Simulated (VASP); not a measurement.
# ZrB (Pmm2) in VASP: a series of runs

The runs below take ZrB through single point, with PBE.

All numbers are computed with VASP 6.6.1; they aren't measurements. Logs are shortened: lines on timing, memory, paths and dates and some standing lists are left out, and cuts for length are marked.

### 1 The cell of the first run

The structure is orthorhombic, space group Pmm2 (No. 25). Conventional cell: a = 3.306 Å, b = 3.355 Å, c = 2.943 Å, α = 90.00°, β = 90.00°, γ = 90.00°. Within 3.4 Å of Zr (site symmetry mm2) lie 8 B at 2.60 to 2.99 Å and 6 Zr at 2.94 to 3.35 Å. B (site symmetry mm2) has 8 Zr at 2.60 to 2.99 Å and 6 B at 2.94 to 3.35 Å within 3.4 Å.

### 2 Single point, PBE

INCAR

```
SYSTEM = ZrB
ALGO = Normal ; EDIFF = 1E-6
ENCUT = 500 ; GGA = PE
GGA_COMPAT = .FALSE. ; ISIF = 2
ISMEAR = 0 ; LASPH = .TRUE.
LCHARG = .FALSE. ; LREAL = .FALSE.
LWAVE = .FALSE. ; NBANDS = 14
NELM = 120 ; PREC = Accurate
SIGMA = 0.014
```

KPOINTS

```
k-points
0
G
  8 8 9
  0 0 0
```

POSCAR

```
ZrB
1.0
    3.3062878900      0.0000000000      0.0000000000
    0.0000000000      3.3548418900      0.0000000000
    0.0000000000      0.0000000000      2.9433425900
Zr B
1 1
Direct
    0.0000000000      0.5000000000      0.1430201400
    0.5000000000      0.0000000000      0.7684669200
```

Potentials or basis: VASP PAW PBE potentials, release 64 (Zr_sv, B).

Started as:

```console
> cat potpaw_PBE.64/Zr_sv/POTCAR potpaw_PBE.64/B/POTCAR > POTCAR
> mpirun -np 1 vasp_std > vasp.out
```

OUTCAR:

```text
SYSTEM = ZrB
   EDIFF = 1E-6
   ENCUT = 500
   GGA = PE
   ISIF = 2
   ISMEAR = 0
   LASPH = .TRUE.
   LREAL = .FALSE.
   NELM = 120
   PREC = Accurate

 ion  position               nearest neighbor table
   1  0.000  0.500  0.143-   2 2.60   2 2.60   2 2.60   2 2.60   2 2.99   2 2.99   2 2.99   2 2.99

   2  0.500  0.000  0.768-   1 2.60   1 2.60   1 2.60   1 2.60   1 2.99   1 2.99   1 2.99   1 2.99

  LATTYP: Found a simple orthorhombic cell.
 ALAT       =     2.9433425900
 B/A-ratio  =     1.1233105861
 C/A-ratio  =     1.1398067970

  Lattice vectors:

 A1 = (   0.0000000000,   0.0000000000,   2.9433425900)
 A2 = (   3.3062878900,   0.0000000000,   0.0000000000)
 A3 = (   0.0000000000,   3.3548418900,   0.0000000000)

Analysis of symmetry for initial positions (statically):
=====================================================================
 Subroutine PRICEL returns:
 Original cell was already a primitive cell.

 Routine SETGRP: Setting up the symmetry group for a
 simple orthorhombic supercell.

 Subroutine GETGRP returns: Found  4 space group operations
 (whereof  4 operations were pure point group operations)
 out of a pool of  8 trial point group operations.

The static configuration has the point symmetry C_2v.

Analysis of symmetry for dynamics (positions and initial velocities):
=====================================================================
 Subroutine PRICEL returns:
 Original cell was already a primitive cell.

 Routine SETGRP: Setting up the symmetry group for a
 simple orthorhombic supercell.

 Subroutine GETGRP returns: Found  4 space group operations
 (whereof  4 operations were pure point group operations)
 out of a pool of  8 trial point group operations.

The dynamic configuration has the point symmetry C_2v.

 Subroutine INISYM returns: Found  4 space group operations
 (whereof  4 operations are pure point group operations),
 and found     1 'primitive' translations

----------------------------------------------------------------------------------------

                                     Primitive cell

  volume of cell :      32.6478

  direct lattice vectors                    reciprocal lattice vectors
     3.306287890  0.000000000  0.000000000     0.302454001  0.000000000  0.000000000
     0.000000000  3.354841890  0.000000000     0.000000000  0.298076641  0.000000000
     0.000000000  0.000000000  2.943342590     0.000000000  0.000000000  0.339749781

  length of vectors
     3.306287890  3.354841890  2.943342590     0.302454001  0.298076641  0.339749781

  position of ions in fractional coordinates (direct lattice)
     0.000000000  0.500000000  0.143020140
     0.500000000  0.000000000  0.768466920

  ion indices of the primitive-cell ions
   primitive index   ion index
                 1           1
                 2           2

----------------------------------------------------------------------------------------

 KPOINTS: k-points

Automatic generation of k-mesh.
 Grid dimensions read from file:
 generate k-points for:    8    8    9

 Generating k-lattice:

  Cartesian coordinates                     Fractional coordinates (reciprocal lattice)
     0.037806750  0.000000000  0.000000000     0.125000000  0.000000000  0.000000000
     0.000000000  0.037259580  0.000000000     0.000000000  0.125000000  0.000000000
     0.000000000  0.000000000  0.037749976     0.000000000  0.000000000  0.111111111

  Length of vectors
     0.037806750  0.037259580  0.037749976

  Shift w.r.t. Gamma in fractional coordinates (k-lattice)
     0.000000000  0.000000000  0.000000000

 Subroutine IBZKPT returns following result:
 ===========================================

 Found    125 irreducible k-points:

 Following reciprocal coordinates:
            Coordinates               Weight
  0.000000  0.000000  0.000000      1.000000
  0.125000  0.000000  0.000000      2.000000
  0.250000  0.000000  0.000000      2.000000
  0.375000  0.000000  0.000000      2.000000
  0.500000  0.000000  0.000000      1.000000
  0.000000  0.125000  0.000000      2.000000
[... 16 lines left out ...]
  0.250000  0.500000  0.000000      2.000000
  0.375000  0.500000  0.000000      2.000000
 [... further k-points ...]
   k-points           NKPTS =    125   k-points in BZ     NKDIM =    125   number of bands    NBANDS=     14
   number of dos      NEDOS =    301   number of ions     NIONS =      2
   total plane-waves  NPLWV =  13824
   dimension x,y,z NGX =    24 NGY =   24 NGZ =   24
   dimension x,y,z NGXF=    48 NGYF=   48 NGZF=   48
   ions per type =               1   1
   NGX,Y,Z   is equivalent  to a cutoff of  12.07, 11.89, 13.56 a.u.
   NGXF,Y,Z  is equivalent  to a cutoff of  24.14, 23.79, 27.11 a.u.
 SYSTEM =  ZrB
   PREC   = accura    normal or accurate (medium, high low for compatibility)
   ISTART =      0    job   : 0-new  1-cont  2-samecut
   ICHARG =      2    charge: 1-file 2-atom 10-const
   ISPIN  =      1    spin polarized calculation?
   LNONCOLLINEAR =      F non collinear calculations
   LSORBIT =      F    spin-orbit coupling
   LASPH  =      T    aspherical Exc in radial PAW
   ENCUT  =  500.0 eV  36.75 Ry    6.06 a.u.   6.03  6.12  5.37*2*pi/ulx,y,z
   NELM   =    120;   NELMIN=  2; NELMDL= -5     # of ELM steps
   EDIFF  = 0.1E-05   stopping-criterion for ELM
   LREAL  =      F    real-space projection
   EDIFFG = 0.1E-04   stopping-criterion for IOM
   NSW    =      0    number of steps for IOM
   IBRION =     -1    ionic relax: 0-MD 1-quasi-New 2-CG
   NFREE  =      0    steps in history (QN), initial steepest desc. (CG)
   ISIF   =      2    stress and relaxation
   ISYM   =      2    0-nonsym 1-usesym 2-fastsym
   POTIM  = 0.5000    time-step for ionic-motion
   TEBEG  =    0.0;   TEEND  =   0.0 temperature during run
   PSTRESS=    0.0 pullay stress
   NELECT =      15.0000    total number of electrons
   NUPDOWN=      -1.0000    fix difference up-down
   EMIN   =  10.00;   EMAX   =-10.00  energy-range for DOS
   EFERMI =   0.00;   METHOD = LEGACY
   ISMEAR =     0;   SIGMA  =   0.01  broadening in eV -4-tet -1-fermi 0-gaus
   EFERMI_NEDOS =   21; number of points for ismear=-14 and -15
   IALGO  =     38    algorithm
   IMIX   =      4    mixing-type and parameters
     AMIX     =   0.40;   BMIX     =  1.00
     AMIX_MAG =   1.60;   BMIX_MAG =  1.00
  volume/ion in A,a.u.               =      16.32       110.16
  Fermi-wavevector in a.u.,A,eV,Ry     =   1.263244  2.387186 21.711995  1.595787
  Thomas-Fermi vector in A             =   2.396611
   LORBIT       =      0    0 simple, 1 ext, 2 COOP (PROOUT), +10 PAW based schemes
   GGA     = PE    functional components
   LHFCALC =     F    Hartree Fock is set to
   AEXX    =    0.0000 exact exchange contribution
   IVDW    =     0    specifies the selected vdW correction
   LEPSILON=     F    determine dielectric tensor
   LRPA    =     F    only Hartree local field effects (RPA)
 non-spin polarized calculation
 Gauss-broadening in eV      SIGMA  =   0.01
  energy-cutoff  :      500.00
  volume of cell :       32.65
 maximum number of plane-waves:       848
   NGX = 13   NGY = 13   NGZ = 11

 number of electron      15.0000001 magnetization

 Free energy of the ion-electron system (eV)
  ---------------------------------------------------
  ext. energy  EPLUGINS =         0.00000000
  ---------------------------------------------------
  free energy    TOTEN  =       -14.72497909 eV

  energy without entropy =      -14.72470395  energy(sigma->0) =      -14.72484152

 E-fermi :   7.5518     XC(G=0): -11.0558

 val. band max:        7.5474893325   @ k =   0.1250   0.1250   0.1111
 cond. band min:       7.5539537062   @ k =   0.1250   0.1250   0.0000
 fundamental gap:      0.0064643737
 Fermi energy:         7.5518382229

 k-point     1 :       0.0000    0.0000    0.0000
  band No.  band energies     occupation
      1     -41.2753      2.00000
      2     -19.1480      2.00000
      3     -19.1339      2.00000
      4     -18.7252      2.00000
      5      -1.2904      2.00000
      6       5.8512      2.00000
      7       6.1911      2.00000
      8       8.9953      0.00000
      9       9.1931      0.00000
     10      10.7480      0.00000
     11      12.0790      0.00000
     12      12.1203      0.00000
     13      12.1958      0.00000
     14      15.4082      0.00000

 k-point     2 :       0.1250    0.0000    0.0000
  band No.  band energies     occupation
      1     -41.2704      2.00000
      2     -19.1983      2.00000
      3     -19.1416      2.00000
      4     -18.7205      2.00000
      5      -1.0528      2.00000
      6       5.8444      2.00000
      7       6.1067      2.00000
      8       8.2843      0.00000
      9       9.1363      0.00000
     10      11.1289      0.00000
     11      11.4273      0.00000
     12      12.3558      0.00000
     13      12.9888      0.00000
     14      15.8704      0.00000

 k-point     3 :       0.2500    0.0000    0.0000
  band No.  band energies     occupation
      1     -41.2585      2.00000
      2     -19.3506      2.00000
      3     -19.1260      2.00000
      4     -18.7093      2.00000
      5      -0.3894      2.00000
      6       5.0690      2.00000
      7       6.2670      2.00000
      8       7.3210      2.00000
      9       9.7037      0.00000
     10      10.2353      0.00000
     11      11.9091      0.00000
     12      13.4023      0.00000
     13      13.4219      0.00000
     14      16.5692      0.00000
[... 324 lines left out ...]
 k-point    23 :       0.2500    0.5000    0.0000
  band No.  band energies     occupation
      1     -41.2305      2.00000
      2     -19.4912      2.00000
      3     -19.3013      2.00000
      4     -18.6826      2.00000
      5       0.9585      2.00000
      6       4.0043      2.00000
      7       6.1151      2.00000
      8       6.9380      2.00000
      9       9.8417      0.00000
     10      11.1726      0.00000
     11      12.1108      0.00000
     12      12.8019      0.00000
     13      14.4192      0.00000
     14      16.1757      0.00000

 k-point    24 :       0.3750    0.5000    0.0000
  band No.  band energies     occupation
      1     -41.2188      2.00000
      2     -19.4673      2.00000
      3     -19.4420      2.00000
      4     -18.6719      2.00000
      5       0.7830      2.00000
      6       5.0695      2.00000
      7       5.8784      2.00000
      8       6.8524      2.00000
      9      10.3618      0.00000
     10      10.8190      0.00000
     11      12.0211      0.00000
     12      12.2565      0.00000
     13      14.3694      0.00000
     14      15.3017      0.00000

 [... further k-points ...]

------------------------ aborting loop because EDIFF is reached ----------------------------------------

  FORCE on cell =-STRESS in cart. coord.  units (eV):
  Direction    XX          YY          ZZ          XY          YZ          ZX
  --------------------------------------------------------------------------------------
  -------------------------------------------------------------------------------------
  Total       -3.2314784     -3.1125027     -3.5586444      0.0000000      0.0000000      0.0000000
  in kB     -158.5836120   -152.7449210   -174.6391635      0.0000000      0.0000000      0.0000000
  external PRESSURE =    -161.9892322 kB  Pullay stress =       0.0000000 kB

 VOLUME and BASIS-vectors are now :
 -----------------------------------------------------------------------------
  energy-cutoff  :      500.00
  volume of cell :       32.65
      direct lattice vectors                 reciprocal lattice vectors
     3.306287890  0.000000000  0.000000000     0.302454001  0.000000000  0.000000000
     0.000000000  3.354841890  0.000000000     0.000000000  0.298076641  0.000000000
     0.000000000  0.000000000  2.943342590     0.000000000  0.000000000  0.339749781

 POSITION                                       TOTAL-FORCE (eV/Angst)
 -----------------------------------------------------------------------------------
      0.00000      1.67742      0.42096         0.000000      0.000000      0.205885
      1.65314      0.00000      2.26186         0.000000      0.000000     -0.205885
 -----------------------------------------------------------------------------------
    total drift:                                0.000000      0.000000      0.000025

  FREE ENERGIE OF THE ION-ELECTRON SYSTEM (eV)
  ---------------------------------------------------
  free  energy   TOTEN  =       -14.7249790913 eV

  energy  without entropy=      -14.7247039493  energy(sigma->0) =      -14.72484152
```

Wall time 16 s (1 thread of Intel Xeon (Emerald Rapids), shared host); peak memory 0.18 GiB.

Results:

```yaml
Free_energy: -14.7250 eV
Pressure: -16.2 GPa
Largest_force: 0.206 eV/Å
Band_gap_on_the_k_mesh: zero (an odd number of electrons rules out a gap without spin polarisation)
```

Forces on the atoms (eV/Å):
```
Zr   0.000  0.000  0.206
B    0.000  0.000 -0.206
```

Caveat: the cell stands under tension; an odd number of electrons without spin polarisation forces a metal; a magnetic or distorted state may lie lower.

### 3 Single point, PBE

INCAR

```
SYSTEM = ZrB
ALGO = Normal
EDIFF = 1E-6
ENCUT = 500
GGA = PE
GGA_COMPAT = .FALSE.
ISIF = 2
ISMEAR = 0
LASPH = .TRUE.
LCHARG = .FALSE.
LREAL = .FALSE.
LWAVE = .FALSE.
NBANDS = 14
NELM = 120
PREC = Accurate
SIGMA = 0.02
```

KPOINTS is that of step 2.

POSCAR is that of step 2.

Potentials or basis: VASP PAW PBE potentials, release 64 (Zr_sv, B).

Started as:

```console
> cat potpaw_PBE.64/Zr_sv/POTCAR potpaw_PBE.64/B/POTCAR > POTCAR
> mpirun -np 1 vasp_std > vasp.out
```

Run time: 27 s. Hardware: 1 thread of Intel Xeon 8481C, shared host; peak memory 0.18 GiB.

It converged, with:

```
Free energy            : -14.7251 eV
Pressure               : -16.2 GPa
Largest force          : 0.208 eV/Å
Band gap on the k mesh : zero (an odd number of electrons rules out a gap without spin polarisation)
```

Forces on the atoms (eV/Å):
```
Zr   0.000  0.000  0.208
B    0.000  0.000 -0.208
```

Stress tensor (GPa, compression positive):
```
-15.91   0.00   0.00
  0.00 -15.21   0.00
  0.00   0.00 -17.40
```

Levels at points of the mesh, in eV from the Fermi level:
```csv
k point,band 6,band 7,band 8,band 9,band 10,band 11
"(0.00, 0.00, 0.00)",-1.70,-1.36,1.45,1.64,3.20,4.53
"(0.50, 0.00, 0.00)",-4.64,-1.12,-0.86,1.81,4.53,4.59
"(0.00, 0.50, 0.00)",-4.67,-0.91,-0.91,1.82,4.25,4.64
"(0.50, 0.50, 0.00)",-1.75,-1.68,-1.12,3.16,3.23,3.95
```

Caveat: the cell stands under tension; an odd number of electrons without spin polarisation forces a metal; a magnetic or distorted state may lie lower.

### 4 Single point, PBE

INCAR

```
PREC = Accurate ; ENCUT = 500
EDIFF = 1E-6 ; ISMEAR = 0
SIGMA = 0.015 ; LREAL = False
LASPH = True ; NELM = 120
ALGO = Normal ; ISIF = 2
LWAVE = False ; LCHARG = False
GGA = PE ; NBANDS = 14
GGA_COMPAT = False
```

KPOINTS

```
Automatic mesh
0
Gamma
  8 8 9
```

POSCAR is that of step 3.

Started as:

```console
> cat potpaw_PBE.64/Zr_sv/POTCAR potpaw_PBE.64/B/POTCAR > POTCAR
> mpirun -np 1 vasp_std > vasp.out
```

Wall time 17 s (1 thread of Intel Xeon 8481C, shared host); peak memory 0.18 GiB.

Results (log left out):

```
Free energy            : -14.7250 eV
Pressure               : -16.2 GPa
Largest force          : 0.206 eV/Å
Band gap on the k mesh : zero (an odd number of electrons rules out a gap without spin polarisation)
```

Forces in eV/Å, atoms in the order of the input:
```
Zr   0.000  0.000  0.206
B    0.000  0.000 -0.206
```

Stress tensor (GPa, compression positive):
```
-15.87   0.00   0.00
  0.00 -15.27   0.00
  0.00   0.00 -17.45
```

Levels at points of the mesh, in eV from the Fermi level:
```tsv
k point	band 4	band 5	band 6	band 7	band 8	band 9	band 10	band 11	band 12	band 13
(0.00, 0.00, 0.00)	-26.28	-8.84	-1.70	-1.36	1.44	1.64	3.20	4.53	4.57	4.64
(0.50, 0.00, 0.00)	-26.25	-6.28	-4.64	-1.12	-0.86	1.81	4.53	4.59	5.68	7.90
(0.00, 0.50, 0.00)	-26.25	-6.37	-4.67	-0.91	-0.91	1.82	4.25	4.64	5.70	7.90
(0.50, 0.50, 0.00)	-26.22	-6.84	-1.75	-1.68	-1.12	3.16	3.23	3.95	4.83	6.76
```

Caveat: the cell stands under tension; an odd number of electrons without spin polarisation forces a metal; a magnetic or distorted state may lie lower.

[end of part 1 of 2]
